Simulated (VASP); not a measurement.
# LiNbO3 (R-3) in VASP: a series of runs, part 2 of 2

VASP 6.6.1. The steps go on from the part before.

**3. Single point, LDA (strain +0.000 along x and y, +0.080 along z)**

INCAR

```
ALGO = Normal ; EDIFF = 1E-6
ENCUT = 520 ; ISIF = 2
ISMEAR = 0 ; LASPH = T
LCHARG = F ; LREAL = F
LWAVE = F ; NBANDS = 45
NELM = 80 ; PREC = Accurate
SIGMA = 0.05
```

KPOINTS

```
k-points
0
Gamma
  6 6 6
```

POSCAR

```
LiNbO3
1.0
    2.5728411689      1.4854305414      4.9893772232
   -2.5728411689      1.4854305414      4.9893772232
    0.0000000000     -2.9708610829      4.9893772232
Li Nb O
2 2 6
Direct
    0.3567148015      0.3567148015      0.3567148015
    0.6432851985      0.6432851985      0.6432851985
    0.1441166009      0.1441166009      0.1441166009
    0.8558833991      0.8558833991      0.8558833991
    0.5602157306      0.9564037440      0.2200140673
    0.2200140673      0.5602157306      0.9564037440
    0.9564037440      0.2200140673      0.5602157306
    0.4397842694      0.0435962560      0.7799859327
    0.7799859327      0.4397842694      0.0435962560
    0.0435962560      0.7799859327      0.4397842694
```

Potentials or basis: VASP PAW LDA potentials, release 64 (Li_sv, Nb_sv, O).

Run with:

```bash
$ cat potpaw_LDA.64/Li_sv/POTCAR potpaw_LDA.64/Nb_sv/POTCAR potpaw_LDA.64/O/POTCAR > POTCAR
$ mpirun -np 1 vasp_std > vasp.out
```

OUTCAR:

```text
EDIFF = 1E-6
   ENCUT = 520
   ISIF = 2
   ISMEAR = 0
   LASPH = T
   LREAL = F
   NELM = 80
   PREC = Accurate

 ion  position               nearest neighbor table
   1  0.357  0.357  0.357-   9 2.13   8 2.13  10 2.13   7 2.28   6 2.28   5 2.28
   2  0.643  0.643  0.643-   6 2.13   5 2.13   7 2.13  10 2.28   9 2.28   8 2.28
   3  0.144  0.144  0.144-  10 1.91   8 1.91   9 1.91   6 2.18   7 2.18   5 2.18   4 3.05   4 3.05
                             4 3.05
   4  0.856  0.856  0.856-   7 1.91   5 1.91   6 1.91   9 2.18  10 2.18   8 2.18   3 3.05   3 3.05
                             3 3.05
   5  0.560  0.956  0.220-   4 1.91   2 2.13   3 2.18   1 2.28
   6  0.220  0.560  0.956-   4 1.91   2 2.13   3 2.18   1 2.28
   7  0.956  0.220  0.560-   4 1.91   2 2.13   3 2.18   1 2.28
   8  0.440  0.044  0.780-   3 1.91   1 2.13   4 2.18   2 2.28
   9  0.780  0.440  0.044-   3 1.91   1 2.13   4 2.18   2 2.28
  10  0.044  0.780  0.440-   3 1.91   1 2.13   4 2.18   2 2.28

  LATTYP: Found a trigonal (rhomboedric) cell.
 ALAT       =     5.8068839018
 COS(alpha) =     0.6073824921

  Lattice vectors:

 A1 = (   2.5728411689,   1.4854305414,   4.9893772232)
 A2 = (  -2.5728411689,   1.4854305414,   4.9893772232)
 A3 = (   0.0000000000,  -2.9708610829,   4.9893772232)

Analysis of symmetry for initial positions (statically):
=====================================================================
 Subroutine PRICEL returns:
 Original cell was already a primitive cell.

 Routine SETGRP: Setting up the symmetry group for a
 trigonal (rhombohedral) supercell.

 Subroutine GETGRP returns: Found  6 space group operations
 (whereof  6 operations were pure point group operations)
 out of a pool of 12 trial point group operations.

The static configuration has the point symmetry S_6 .

Analysis of symmetry for dynamics (positions and initial velocities):
=====================================================================
 Subroutine PRICEL returns:
 Original cell was already a primitive cell.

 Routine SETGRP: Setting up the symmetry group for a
 trigonal (rhombohedral) supercell.

 Subroutine GETGRP returns: Found  6 space group operations
 (whereof  6 operations were pure point group operations)
 out of a pool of 12 trial point group operations.

The dynamic configuration has the point symmetry S_6 .

 Subroutine INISYM returns: Found  6 space group operations
 (whereof  6 operations are pure point group operations),
 and found     1 'primitive' translations

----------------------------------------------------------------------------------------

                                     Primitive cell

  volume of cell :     114.4097

  direct lattice vectors                    reciprocal lattice vectors
     2.572841169  1.485430541  4.989377223     0.194337686  0.112200916  0.066808605
    -2.572841169  1.485430541  4.989377223    -0.194337686  0.112200916  0.066808605
     0.000000000 -2.970861083  4.989377223     0.000000000 -0.224401831  0.066808605

  length of vectors
     5.806883902  5.806883902  5.806883902     0.234135797  0.234135797  0.234135797

  position of ions in fractional coordinates (direct lattice)
     0.356714801  0.356714801  0.356714801
     0.643285199  0.643285199  0.643285199
     0.144116601  0.144116601  0.144116601
     0.855883399  0.855883399  0.855883399
[... 53 lines left out ...]
  0.333333  0.166667  0.000000      6.000000
[... 16 lines left out ...]
  0.333333  0.333333  0.166667      6.000000
  0.500000  0.333333  0.166667      6.000000
 [... further k-points ...]
   k-points           NKPTS =     40   k-points in BZ     NKDIM =     40   number of bands    NBANDS=     45
   number of dos      NEDOS =    301   number of ions     NIONS =     10
   total plane-waves  NPLWV = 110592
   dimension x,y,z NGX =    48 NGY =   48 NGZ =   48
   dimension x,y,z NGXF=    96 NGYF=   96 NGZF=   96
   ions per type =               2   2   6
   NGX,Y,Z   is equivalent  to a cutoff of  13.74, 13.74, 13.74 a.u.
   NGXF,Y,Z  is equivalent  to a cutoff of  27.48, 27.48, 27.48 a.u.
 SYSTEM =  unknown system
   PREC   = accura    normal or accurate (medium, high low for compatibility)
   ISTART =      0    job   : 0-new  1-cont  2-samecut
   ICHARG =      2    charge: 1-file 2-atom 10-const
   ISPIN  =      1    spin polarized calculation?
   LNONCOLLINEAR =      F non collinear calculations
   LSORBIT =      F    spin-orbit coupling
   LASPH  =      T    aspherical Exc in radial PAW
   ENCUT  =  520.0 eV  38.22 Ry    6.18 a.u.  10.80 10.80 10.80*2*pi/ulx,y,z
   NELM   =     80;   NELMIN=  2; NELMDL= -5     # of ELM steps
   EDIFF  = 0.1E-05   stopping-criterion for ELM
   LREAL  =      F    real-space projection
   EDIFFG = 0.1E-04   stopping-criterion for IOM
   NSW    =      0    number of steps for IOM
   IBRION =     -1    ionic relax: 0-MD 1-quasi-New 2-CG
   NFREE  =      0    steps in history (QN), initial steepest desc. (CG)
   ISIF   =      2    stress and relaxation
   ISYM   =      2    0-nonsym 1-usesym 2-fastsym
   POTIM  = 0.5000    time-step for ionic-motion
   TEBEG  =    0.0;   TEEND  =   0.0 temperature during run
   PSTRESS=    0.0 pullay stress
   NELECT =      68.0000    total number of electrons
   NUPDOWN=      -1.0000    fix difference up-down
   EMIN   =  10.00;   EMAX   =-10.00  energy-range for DOS
   EFERMI =   0.00;   METHOD = LEGACY
   ISMEAR =     0;   SIGMA  =   0.05  broadening in eV -4-tet -1-fermi 0-gaus
   EFERMI_NEDOS =   21; number of points for ismear=-14 and -15
   IALGO  =     38    algorithm
   IMIX   =      4    mixing-type and parameters
     AMIX     =   0.40;   BMIX     =  1.00
     AMIX_MAG =   1.60;   BMIX_MAG =  1.00
  volume/ion in A,a.u.               =      11.44        77.21
  Fermi-wavevector in a.u.,A,eV,Ry     =   1.376439  2.601092 25.777368  1.894583
  Thomas-Fermi vector in A             =   2.501683
   LORBIT       =      0    0 simple, 1 ext, 2 COOP (PROOUT), +10 PAW based schemes
   GGA     = CA    functional components
   LHFCALC =     F    Hartree Fock is set to
   AEXX    =    0.0000 exact exchange contribution
   IVDW    =     0    specifies the selected vdW correction
   LEPSILON=     F    determine dielectric tensor
   LRPA    =     F    only Hartree local field effects (RPA)
 non-spin polarized calculation
 Gauss-broadening in eV      SIGMA  =   0.05
  energy-cutoff  :      520.00
  volume of cell :      114.41
 maximum number of plane-waves:      3115
 NGX is ok and might be reduce to    48
   NGX = 21   NGY = 21   NGZ = 21

 number of electron      68.0000009 magnetization

 Free energy of the ion-electron system (eV)
  ---------------------------------------------------
  ext. energy  EPLUGINS =         0.00000000
  ---------------------------------------------------
  free energy    TOTEN  =       -86.69444360 eV

  energy without entropy =      -86.69444360  energy(sigma->0) =      -86.69444360

 E-fermi :   2.7449     XC(G=0): -10.9070

 val. band max:        2.4617079546   @ k =  -0.3333  -0.3333   0.1667
 cond. band min:       6.1160360129   @ k =   0.5000   0.0000   0.0000
 fundamental gap:      3.6543280583
 Fermi energy:         2.7448636873

 k-point     1 :       0.0000    0.0000    0.0000
  band No.  band energies     occupation
      1     -51.3401      2.00000
      2     -51.2488      2.00000
      3     -38.8963      2.00000
      4     -38.8838      2.00000
      5     -27.9583      2.00000
      6     -27.9583      2.00000
[... 1141 lines left out ...]
     44      10.5068      0.00000
     45      10.9360      0.00000

 [... further k-points ...]
[... 5 lines left out ...]
  --------------------------------------------------------------------------------------
  -------------------------------------------------------------------------------------
  Total       -5.4524019     -5.4524019    -12.8131683     -0.0000000      0.0000000     -0.0000000
  in kB      -76.3546561    -76.3546561   -179.4337767     -0.0000000      0.0000000     -0.0000000
  external PRESSURE =    -110.7143630 kB  Pullay stress =       0.0000000 kB

 VOLUME and BASIS-vectors are now :
 -----------------------------------------------------------------------------
  energy-cutoff  :      520.00
  volume of cell :      114.41
      direct lattice vectors                 reciprocal lattice vectors
     2.572841169  1.485430541  4.989377223     0.194337686  0.112200916  0.066808605
    -2.572841169  1.485430541  4.989377223    -0.194337686  0.112200916  0.066808605
     0.000000000 -2.970861083  4.989377223     0.000000000 -0.224401831  0.066808605

 POSITION                                       TOTAL-FORCE (eV/Angst)
 -----------------------------------------------------------------------------------
      0.00000     -0.00000      5.33935         0.000000      0.000000     -0.100780
      0.00000     -0.00000      9.62878         0.000000     -0.000000      0.100780
      0.00000     -0.00000      2.15716         0.000000      0.000000     -0.259397
      0.00000     -0.00000     12.81098         0.000000     -0.000000      0.259397
     -1.01933      1.59920      8.66472         0.209498      0.690167     -1.145151
     -0.87528     -1.68237      8.66472        -0.702451     -0.163653     -1.145151
      1.89461      0.08316      8.66472         0.492953     -0.526514     -1.145151
      1.01933     -1.59920      6.30341        -0.209498     -0.690167      1.145151
      0.87528      1.68237      6.30341         0.702451      0.163653      1.145151
     -1.89461     -0.08316      6.30341        -0.492953      0.526514      1.145151
 -----------------------------------------------------------------------------------
    total drift:                               -0.000000     -0.000000      0.000000

  FREE ENERGIE OF THE ION-ELECTRON SYSTEM (eV)
  ---------------------------------------------------
  free  energy   TOTEN  =       -86.6944435992 eV

  energy  without entropy=      -86.6944435992  energy(sigma->0) =      -86.69444360
```

Wall time 8.3 min (1 thread of AMD EPYC 7R13, shared host); peak memory 0.33 GiB.

What came out:

```
Free energy            : -86.6944 eV
Largest force          : 1.353 eV/Å
Band gap on the k mesh : 3.65 eV, indirect (least direct gap 3.70 eV)
```

Forces on the atoms (eV/Å):
```
Li   0.000  0.000 -0.101
Li   0.000  0.000  0.101
Nb   0.000  0.000 -0.259
Nb   0.000  0.000  0.259
O    0.209  0.690 -1.145
O   -0.702 -0.164 -1.145
O    0.493 -0.527 -1.145
O   -0.209 -0.690  1.145
O    0.702  0.164  1.145
O   -0.493  0.527  1.145
```

Caveat: the cell differs from its parent crystal (strain +0.000 along x and y, +0.080 along z); the cutoff is under 1.25 times the usual one of these potentials, so pressure, stress and relaxed cells hold a basis-set (Pulay) error; forces of over 1 eV/Å act on the atoms, so gaps and moduli don't describe the material at rest. A k mesh can miss the band edges.

**4. Single point, LDA (strain +0.040 along x and y, +0.000 along z)**

INCAR

```
ALGO     = Normal         # electronic algorithm
EDIFF    = 1E-6           # SCF threshold, eV
ENCUT    = 520            # plane-wave cutoff, eV
ISIF     = 2              # what is computed and relaxed
ISMEAR   = 0              # smearing method
LASPH    = T              # aspherical terms in the spheres
LCHARG   = F              # write CHGCAR
LREAL    = F              # projectors in reciprocal space
LWAVE    = F              # write WAVECAR
NBANDS   = 45             # bands
NELM     = 80             # most SCF steps
PREC     = Accurate       # precision mode
SIGMA    = 0.05           # smearing width, eV
```

KPOINTS is that of step 3.

POSCAR: that of step 3 with these lines changed.

```diff
@@ -2,5 +2,5 @@
 1.0
-    2.5728411689      1.4854305414      4.9893772232
-   -2.5728411689      1.4854305414      4.9893772232
-    0.0000000000     -2.9708610829      4.9893772232
+    2.6757548156      1.5448477631      4.6197937252
+   -2.6757548156      1.5448477631      4.6197937252
+    0.0000000000     -3.0896955262      4.6197937252
 Li Nb O
```

Potentials or basis: VASP PAW LDA potentials, release 64 (Li_sv, Nb_sv, O).

Run with:

```bash
$ cat potpaw_LDA.64/Li_sv/POTCAR potpaw_LDA.64/Nb_sv/POTCAR potpaw_LDA.64/O/POTCAR > POTCAR
$ mpirun -np 1 vasp_std > vasp.out
```

OUTCAR:

```text
EDIFF = 1E-6
   ENCUT = 520
   ISIF = 2
   ISMEAR = 0
   LASPH = T
   LREAL = F
   NELM = 80
   PREC = Accurate

 ion  position               nearest neighbor table
   1  0.357  0.357  0.357-  10 2.16   8 2.16   9 2.16   5 2.24   6 2.24   7 2.24
   2  0.643  0.643  0.643-   7 2.16   5 2.16   6 2.16   8 2.24   9 2.24  10 2.24
   3  0.144  0.144  0.144-   9 1.94   8 1.94  10 1.94   5 2.14   6 2.14   7 2.14
   4  0.856  0.856  0.856-   6 1.94   5 1.94   7 1.94   8 2.14   9 2.14  10 2.14
   5  0.560  0.956  0.220-   4 1.94   3 2.14   2 2.16   1 2.24
   6  0.220  0.560  0.956-   4 1.94   3 2.14   2 2.16   1 2.24
   7  0.956  0.220  0.560-   4 1.94   3 2.14   2 2.16   1 2.24
   8  0.440  0.044  0.780-   3 1.94   4 2.14   1 2.16   2 2.24
[... 1375 lines left out ...]
 VOLUME and BASIS-vectors are now :
 -----------------------------------------------------------------------------
  energy-cutoff  :      520.00
  volume of cell :      114.58
      direct lattice vectors                 reciprocal lattice vectors
     2.675754816  1.544847763  4.619793725     0.186863160  0.107885496  0.072153294
    -2.675754816  1.544847763  4.619793725    -0.186863160  0.107885496  0.072153294
     0.000000000 -3.089695526  4.619793725     0.000000000 -0.215770991  0.072153294

 POSITION                                       TOTAL-FORCE (eV/Angst)
 -----------------------------------------------------------------------------------
      0.00000      0.00000      4.94385        -0.000000      0.000000      0.077052
      0.00000      0.00000      8.91553        -0.000000      0.000000     -0.077052
      0.00000      0.00000      1.99737        -0.000000      0.000000     -0.217285
      0.00000      0.00000     11.86201        -0.000000      0.000000      0.217285
     -1.06010      1.66317      8.02289         0.167255      0.926743     -0.744160
     -0.91030     -1.74966      8.02289        -0.886210     -0.318524     -0.744160
      1.97040      0.08649      8.02289         0.718955     -0.608219     -0.744160
      1.06010     -1.66317      5.83649        -0.167255     -0.926743      0.744160
      0.91030      1.74966      5.83649         0.886210      0.318524      0.744160
     -1.97040     -0.08649      5.83649        -0.718955      0.608219      0.744160
 -----------------------------------------------------------------------------------
    total drift:                               -0.000000     -0.000000      0.000000

  FREE ENERGIE OF THE ION-ELECTRON SYSTEM (eV)
  ---------------------------------------------------
  free  energy   TOTEN  =       -86.6397065196 eV

  energy  without entropy=      -86.6397065196  energy(sigma->0) =      -86.63970652
```

It took 7.5 min on 1 thread of AMD EPYC 7R13, shared host; peak memory 0.28 GiB.

Results:

```yaml
Free_energy: -86.6397 eV
Largest_force: 1.200 eV/Å
Band_gap_on_the_k_mesh: 3.50 eV, indirect (least direct gap 3.51 eV)
```

Forces in eV/Å, atoms in the order of the input:
```
Li   0.000  0.000  0.077
Li   0.000  0.000 -0.077
Nb   0.000  0.000 -0.217
Nb   0.000  0.000  0.217
O    0.167  0.927 -0.744
O   -0.886 -0.319 -0.744
O    0.719 -0.608 -0.744
O   -0.167 -0.927  0.744
O    0.886  0.319  0.744
O   -0.719  0.608  0.744
```

Caveat: the cell differs from its parent crystal (strain +0.040 along x and y, +0.000 along z); the cutoff is under 1.25 times the usual one of these potentials, so pressure, stress and relaxed cells hold a basis-set (Pulay) error; forces of over 1 eV/Å act on the atoms, so gaps and moduli don't describe the material at rest.

**5. Overview**

```csv
cell,gap on the mesh (eV),largest force (eV/Å)
"a = 5.325 Å, angles 62.9°, 10 atoms",2.12,1.00
"a = 5.807 Å, angles 52.6°, 10 atoms",3.65,1.35
"a = 5.558 Å, angles 57.6°, 10 atoms",3.50,1.20
```

Alike in all rows: task single point; level LDA; potentials or basis VASP PAW LDA potentials, release 64 (Li_sv, Nb_sv, O); no spin polarisation; k mesh 6 × 6 × 6; cutoff (eV) 520; smearing gaussian 0.05 eV.

Caveats: the cutoff is under 1.25 times the usual one of these potentials, so pressure, stress and relaxed cells hold a basis-set (Pulay) error; forces of over 1 eV/Å act on the atoms, so gaps and moduli don't describe the material at rest.

Absolute energies hang on the potentials; compare differences alone.
